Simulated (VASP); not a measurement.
**HfO2: single point with PBE**

HfO2:

```
Hf O
1.0
     0.00000    2.54885    2.54885
     2.54885   -0.00003    2.54888
     2.54885    2.54888   -0.00003
Hf O
1 2
Direct
  0.99999 0.99999 0.99999
  0.25000 0.25001 0.25001
  0.75001 0.75000 0.75000
```

```json
{"Program": "VASP 6.6.1", "Task": "single point", "Functional": "PBE", "Potentials or basis": "VASP PAW PBE potentials, release 64 (Hf_pv, O)", "Cutoff": "520 eV", "k mesh": "8 × 8 × 8", "Occupations": "gaussian, width 0.05 eV", "Spin": "no spin polarisation"}
```

| Item | Value |
| --- | --- |
| Pressure | -3.6 GPa |
| Band gap on the k mesh | 3.76 eV |

Levels at points of the mesh, in eV from the valence-band top:
```
           k point  band 9  band 10  band 11  band 12  band 13  band 14
(0.00, 0.00, 0.00)   -0.60    -0.60    -0.60     3.84     3.84     5.71
(0.50, 0.00, 0.00)   -2.69    -1.81    -1.81     4.55     4.55     6.83
(0.50, 0.50, 0.50)   -2.69    -1.81    -1.81     4.55     4.55     6.83
(0.00, 0.50, 0.00)   -2.69    -1.81    -1.81     4.55     4.55     6.83
(0.50, 0.50, 0.00)   -1.50    -1.50     0.00     3.76     5.42     6.49
(0.00, 0.50, 0.50)   -1.50    -1.50     0.00     3.76     5.42     6.49
```

Wall time 54 s on 1 thread of AMD EPYC 9R14 (Zen 4), with other jobs on the host, peak memory 0.18 GiB.

Caveat: the cell stands under tension; spin-orbit coupling is left out, which moves the levels of the heavy elements. A k mesh can miss the band edges.
